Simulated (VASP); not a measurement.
Here is a VASP 6.6.1 calculation.

The input INCAR:

```
SYSTEM = Co
AGGAC    = 1.0          
AGGAX    = 1.0          
ALDAC    = 0.0          
ALDAX    = 1.0          
ALGO     = Normal         ! electronic algorithm
EDIFF    = 1E-6           ! SCF threshold, eV
ENCUT    = 520            ! plane-wave cutoff, eV
GGA      = B5             ! functional
ISIF     = 2              ! what is computed and relaxed
ISMEAR   = -1             ! smearing method
ISPIN    = 2              ! spin polarisation
LASPH    = .True.         ! aspherical terms in the spheres
LCHARG   = .False.        ! write CHGCAR
LMAXMIX  = 4              ! l up to which the mixer works
LORBIT   = 11             ! projections on sites
LREAL    = .False.        ! projectors in reciprocal space
LWAVE    = .False.        ! write WAVECAR
MAGMOM   = 1.693 1.739 1.739 ! initial moments
NBANDS   = 24             ! bands
NELM     = 150            ! most SCF steps
PREC     = Accurate       ! precision mode
SIGMA    = 0.05           ! smearing width, eV
```

Contents of KPOINTS:

```
k-points
0
Gamma
  12 12 17
  0 0 0
```

POSCAR

```
Co
1.0
    3.9085704238      0.0000000000      0.0000000000
   -1.9542852119      3.3849212795      0.0000000000
    0.0000000000      0.0000000000      2.4117353349
Co
3
Direct
    0.0000000000      0.0000000000      0.0000000000
    0.3333333333      0.6666666667      0.5000000000
    0.6666666667      0.3333333333      0.5000000000
```

Potentials or basis: VASP PAW PBE potentials, release 64 (Co).

Run with:

```sh
$ cat potpaw_PBE.64/Co/POTCAR > POTCAR
$ mpirun -np 1 vasp_std > vasp.out
```

Question: Predict the net moment.

Answer: 4.80 μB per cell.

Question: Estimate the pressure.

Answer: 17.9 GPa.

Question: Estimate the site moments.

Answer: Co +1.57, +1.63 (each value once) μB.

Stress tensor (GPa, compression positive):
```
18.19  0.00  0.00
 0.00 18.19  0.00
 0.00  0.00 17.43
```

Caveat: the cell stands under pressure; the PAW data sets were made with another functional, which shifts forces and pressure a little.

Time and hardware: the BLYP single point behind this (3 atoms in its input) took 2.6 min (wall time) on one MPI rank of Intel Xeon 6975P-C (Granite Rapids). The host was shared with other jobs, which can slow a run.
